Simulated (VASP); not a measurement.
A run of VASP 6.6.1:

The input INCAR:

```
PREC     = Accurate       # precision mode
ENCUT    = 520            # plane-wave cutoff, eV
EDIFF    = 1E-6           # SCF threshold, eV
ISMEAR   = -1             # smearing method
SIGMA    = 0.01           # smearing width, eV
LREAL    = Auto         
LASPH    = True           # aspherical terms in the spheres
NELM     = 150            # most SCF steps
ALGO     = Normal         # electronic algorithm
ISIF     = 2              # what is computed and relaxed
LWAVE    = False          # write WAVECAR
LCHARG   = False          # write CHGCAR
ISPIN    = 2              # spin polarisation
MAGMOM   = 0 0 0 0 0.01 0 0 0 0 0.01 0 0 0 0 0 0 0.06 0.06 0.01 0 0 0.01 0 0.06 0 0 0 0 0.06 0 0 0 0 0 0.06 0.06 0 0 0 0 0.59 # initial moments
LORBIT   = 11             # projections on sites
NUPDOWN  = 1.0            # fixed moment
LMAXMIX  = 6              # l up to which the mixer works
GGA      = PE             # functional
NBANDS   = 190            # bands
```

Contents of KPOINTS:

```
regular mesh
0
Gamma
  1 1 1
```

Contents of POSCAR:

```
La16HO24
1.0
    7.8811453692     -0.0000000560      0.0000000000
   -3.9405726361      6.8252721287      0.0000000000
    0.0000000000      0.0000000000     12.3757188400
La O H
16 24 1
Direct
    0.3317780517      0.1661666149      0.3752402012
    0.1658134724      0.3320979510      0.1238452606
    0.3338708098      0.1672513330      0.8752647685
    0.1668854922      0.3342288902      0.6237983926
    0.3332218915      0.6669124698      0.3768502229
    0.1658585610      0.8343026236      0.1238444118
    0.3332193653      0.6668906709      0.8763304877
    0.1668765601      0.8332553706      0.6238030678
    0.8339445140      0.1661855965      0.3752353679
    0.6665603069      0.3335704010      0.1222190488
    0.8329149578      0.1672222998      0.8752651285
    0.6665605979      0.3335783000      0.6227379386
    0.8339534250      0.6683565028      0.3752345469
    0.6679994518      0.8343243497      0.1238459390
    0.8328872131      0.6662452399      0.8752685138
    0.6659094128      0.8332354089      0.6238009075
    0.3369673152      0.1687705207      0.1786746555
    0.1684084268      0.3372903326      0.3204300769
   -0.0000996900      0.0003337250      0.0001835591
    0.3332426360      0.1669282242      0.6783431372
    0.1665720587      0.3336052850      0.8206980091
   -0.0000973106      0.0001935282      0.4988819433
    0.3332188127      0.6668939598      0.1763320464
    0.1684196823      0.8317083416      0.3203896269
   -0.0022850991      0.4991025580     -0.0009883389
    0.3332211496      0.6669072438      0.6797366721
    0.1665678003      0.8335597410      0.8207424032
    0.0020570093      0.5013760816      0.5000551368
    0.8313497361      0.1687805390      0.1786906428
    0.6665600751      0.3335753223      0.3227697458
    0.5010244984      0.0024266134     -0.0009408346
    0.8332150292      0.1669083954      0.6783176554
    0.6665622219      0.3335628291      0.8193082520
    0.4987391433     -0.0019440720      0.5000536960
    0.8313580893      0.6631855335      0.1786593779
    0.6628299478      0.8317294287      0.3204134747
    0.5009485133      0.4991189620     -0.0010236186
    0.8332057685      0.6668844005      0.6783548436
    0.6665284836      0.8335525981      0.8207192333
    0.4988319410      0.5013521714      0.5000576034
   -0.0001248642      0.0001875537      0.2494737897
```

Potentials or basis: VASP PAW PBE potentials, release 64 (La, O, H).

Launch:

```sh
$ cat potpaw_PBE.64/La/POTCAR potpaw_PBE.64/O/POTCAR potpaw_PBE.64/H/POTCAR > POTCAR
$ mpirun -np 1 vasp_gam > vasp.out
```

Hardware: 1 thread of Intel Xeon 6975P-C, on a shared host.

Q: Estimate the wall time of this run.

A: Wall time 29 min on 1 thread of Intel Xeon 6975P-C, on a shared host, peak memory 1.1 GiB. Counts: scf iterations 21, k points 1.
